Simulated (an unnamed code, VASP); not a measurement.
## One calculation of ZnO, two programs

```xyz
36
Lattice="4.9191 -2.8400 5.2932 0.0000 5.6801 5.2932 -4.9191 -2.8400 5.2932" Properties=species:S:1:pos:R:3 pbc="T T T"
Zn    0.0000   -1.8934    7.9430
Zn   -1.6397    0.9467    7.9430
Zn    3.2794   -1.8934    7.9430
Zn   -3.2794   -1.8934    7.9430
Zn    1.6397    0.9467    7.9430
Zn    1.6397    0.9467   13.2363
Zn    0.0000    3.7867    7.9430
Zn    0.0000   -1.8934   13.2363
Zn   -1.6397    0.9467   13.2363
Zn   -1.6397   -0.9467    5.2964
Zn    1.6397   -0.9467   10.5897
Zn    1.6397   -0.9467    5.2964
Zn    0.0000   -3.7867   10.5897
Zn    0.0000    1.8934    5.2964
Zn    0.0000    1.8934   10.5897
Zn    3.2794    1.8934   10.5897
Zn   -1.6397   -0.9467   10.5897
Zn   -3.2794    1.8934   10.5897
O     0.0000   -1.8934    9.9497
O    -1.6397    0.9467    9.9497
O    -1.6397    0.9467    4.6565
O     1.6397    0.9467    4.6565
O     1.6397    0.9467    9.9497
O    -3.2794   -1.8934    4.6565
O     0.0000   -1.8934    4.6565
O     0.0000    3.7867    4.6565
O     3.2794   -1.8934    4.6565
O    -1.6397   -0.9467    7.3031
O    -3.2794    1.8934    7.3031
O     1.6397   -0.9467    7.3031
O     0.0000    1.8934    2.0099
O     0.0000    1.8934    7.3031
O     0.0000   -3.7867    7.3031
O    -1.6397   -0.9467    2.0099
O     3.2794    1.8934    7.3031
O     1.6397   -0.9467    2.0099
```

Alike in both runs: task single point; functional PBE; k mesh 3 × 3 × 3; occupations gaussian, width 0.01 eV; no spin polarisation.

```csv
,VASP,unnamed code
version,VASP 6.6.1,unnamed code
potentials or method,"VASP PAW PBE potentials, release 64 (Zn, O), cutoff 520 eV","scalar-relativistic, plane waves, PAW"
valence electrons in the cell,324,324
```

```csv
,VASP,unnamed code,unnamed code less VASP
gap on the k mesh at the Fermi level (eV),0.73,0.74,+0.016
least direct gap on the mesh (eV),0.73,0.74,+0.016
pressure (GPa),0.9,0.0,-0.91
```

The functional is the same, so the differences come from potentials, cutoffs and numerics.

Cost of the runs:

- unnamed code: 23 s of wall time on 4 threads of an Intel Xeon at 2.7 GHz, started by `dft run input.yaml --threads 4 --pin off --max-ram 8192MiB --backend cpu --events-out ev --progress --plain --runs-dir out`.

Each time is that of a single run on a host shared with other jobs, which can slow it. A time includes anything else that the run computed. The unnamed code was a development build. These times show the scale of the cost.
